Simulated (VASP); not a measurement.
A run of VASP 6.6.1 is set up as follows.

INCAR

```
PREC = Accurate
ENCUT = 400
EDIFF = 1E-6
ISMEAR = 0
SIGMA = 0.04
LREAL = F
LASPH = T
NELM = 120
ALGO = Normal
ISIF = 2
LWAVE = F
LCHARG = T
LDIPOL = T
IDIPOL = 3
DIPOL = 0.5 0.5 0.623
GGA = PE
LELF = T
LVHAR = T
LVACPOTAV = T
NBANDS = 19
GGA_COMPAT = F
NELMDL = -8
```

File KPOINTS:

```
regular mesh
0
Gamma
  12 12 1
```

File POSCAR:

```
ZrSe2
1.0
    3.7126624175      0.0000000000      0.0000000000
   -1.8563312088      3.2152599692      0.0000000000
    0.0000000000      0.0000000000     24.3200000000
Se Zr
2 1
Direct
    0.0000000000      0.0000000000      0.5569037025
    0.3333333333      0.6666666667      0.6894154856
    0.6666666667      0.3333333333      0.6231851736
```

Potentials or basis: VASP PAW PBE potentials, release 64 (Se, Zr_sv).

The run is started by

```bash
$ cat potpaw_PBE.64/Se/POTCAR potpaw_PBE.64/Zr_sv/POTCAR > POTCAR
$ mpirun -np 1 vasp_std > vasp.out
```

**Question.** Estimate the ionisation potential of the upper face.

**Answer.** 5.40 eV.

**Question.** What does it give for the largest force?

**Answer.** 0.122 eV/Å.

Forces on the atoms (eV/Å):
```
Se   0.000  0.000 -0.113
Se   0.000  0.000  0.122
Zr   0.000  0.000 -0.009
```

Time and hardware: the PBE single point behind this (3 atoms in its input) needed 2 min on one MPI rank of Intel Xeon 8481C. The host was shared, so the time is rough.
